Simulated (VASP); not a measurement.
## GaSbH2: single point with PBE+D3(BJ)

GaSbH2, a slab with vacuum:

```
Ga Sb H
1.0
     4.34917    0.00000    0.00000
    -2.17458    3.76649    0.00000
     0.00000    0.00000   18.70515
Ga Sb H
1 1 2
Direct
  0.33333 0.66667 0.25154
  0.66667 0.33333 0.21384
  0.09956 0.54978 0.36114
  0.90044 0.45022 0.36114
```

```json
{
  "Program": "VASP 6.6.1",
  "Task": "single point",
  "Functional": "PBE",
  "Dispersion": "D3(BJ)",
  "Potentials or basis": "VASP PAW PBE potentials, release 64 (Ga_d, Sb, H)",
  "Cutoff": "400 eV",
  "k mesh": "6 × 6 × 1",
  "Occupations": "gaussian, width 0.05 eV",
  "Spin": "no spin polarisation",
  "Dipole correction": "yes",
  "Further INCAR settings": "ALGO = Normal; EDIFF = 1e-06; NBANDS = 18; NELMDL = -8"
}
```

- Largest force: 0.691 eV/Å
- Band gap on the k mesh: 0.78 eV
- Dispersion energy per atom: -0.092 eV

Forces in eV/Å, atoms in the order of the input:
```
Ga   0.219  0.127 -0.397
Sb  -0.332 -0.192 -0.565
H    0.206  0.119  0.649
H   -0.093 -0.053  0.312
```

Levels at points of the mesh, in eV from the valence-band top:
```csv
k point,band 7,band 8,band 9,band 10,band 11,band 12,band 13,band 14
"(0.00, 0.00, 0.00)",-6.94,-1.96,-0.02,0.00,0.78,3.73,3.87,4.08
"(0.50, 0.00, 0.00)",-7.26,-5.20,-1.38,-0.83,1.54,2.24,4.42,6.26
"(0.00, 0.50, 0.00)",-6.88,-5.51,-1.35,-0.23,0.97,2.22,5.07,5.86
```

Run time: 77 s on 1 thread of Intel Xeon 8481C, on a shared host, peak memory 0.32 GiB.

Caveat: spin-orbit coupling is left out, which moves the levels of the heavy elements.
